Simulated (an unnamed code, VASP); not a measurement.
## One calculation of TiSn5, two programs

Contents of INCAR:

```
SYSTEM = TiSn5
ALGO = Fast
EDIFF = 1E-6
ENCUT = 520
GGA = PE
ISIF = 2
ISMEAR = 0
LASPH = .TRUE.
LCHARG = .FALSE.
LREAL = .FALSE.
LWAVE = .FALSE.
NBANDS = 50
NELM = 100
PREC = Accurate
SIGMA = 0.1
```

Contents of KPOINTS:

```
k-points
0
G
  3 3 4
  0 0 0
```

POSCAR

```
TiSn5
1.0
    5.9162133800      0.0000000000      0.0000000000
   -2.9581066900      5.1235910800      0.0000000000
    0.0000000000      0.0000000000      4.8885785500
Ti Sn
1 5
Direct
    0.0000000000      0.0000000000      0.0000000000
    0.3333333300      0.6666666700      0.0000000000
    0.6666666700      0.3333333300      0.0000000000
    0.5000000000      0.0000000000      0.5000000000
    0.5000000000      0.5000000000      0.5000000000
    0.0000000000      0.5000000000      0.5000000000
```

Input for the unnamed code:

```yaml
crystal:
  lattice:
    - [5.91621338, 0.0, 0.0]
    - [-2.95810669, 5.12359108, 0.0]
    - [0.0, 0.0, 4.88857855]
  atoms:
    - { symbol: Ti, position: [0.0, 0.0, 0.0] }
    - { symbol: Sn, position: [0.33333333, 0.66666667, 0.0] }
    - { symbol: Sn, position: [0.66666667, 0.33333333, 0.0] }
    - { symbol: Sn, position: [0.5, 0.0, 0.5] }
    - { symbol: Sn, position: [0.5, 0.5, 0.5] }
    - { symbol: Sn, position: [0.0, 0.5, 0.5] }
basis:
  ecutwfc: 420
kpoints:
  mp_grid: { grid: [3, 3, 4] }
hamiltonian:
  xc: pbe
scf:
  occupations: { method: gaussian, width: 0.1 }
  lower_state_search: "off"
output:
  forces: true
  stress: true
  eigenvalues: true
```

Change from the starting cell: species swapped into the EuAg5 type (P6/mmm, No. 191).

Alike in both runs: task single point; functional PBE; k mesh 3 × 3 × 4; occupations gaussian, width 0.1 eV; no spin polarisation.

|  | VASP | unnamed code |
| --- | --- | --- |
| version | VASP 6.6.1 | unnamed code |
| potentials or method | VASP PAW PBE potentials, release 64 (Ti_sv, Sn_d) | scalar-relativistic, plane waves, PAW |
| plane-wave cutoff (eV) | 520 | 420 |
| valence electrons in the cell | 82 | 82 |

|  | VASP | unnamed code | unnamed code less VASP |
| --- | --- | --- | --- |
| gap on the k mesh at the Fermi level (eV) | none | none | - |
| pressure (GPa) | 11.1 | 11.2 | +0.10 |
| traceless stress, the component that is largest in VASP (GPa) | 8.18 | 8.18 | -0.001 |

A gap of «none» marks a metal or a gap that the smearing closes.

The k mesh is coarse, so the values compare programs but aren't converged.

How long it took:

|  | unnamed code | VASP |
| --- | --- | --- |
| wall time | 4.2 s | not given |
| run on | 1 thread | 1 core |
| processor | Arm Neoverse V2 | Intel Xeon 8259CL |
| launch command | `dft run input.yaml --threads 1 --pin off --max-ram 2560MiB --backend cpu --events-out ev --progress --plain --runs-dir out` | `mpirun -np 1 vasp_std > vasp.out` |

Each time is that of a single run on a host shared with other jobs, which can slow it. A run may also have computed things that aren't shown. The unnamed code was a development build. These times show the scale of the cost.
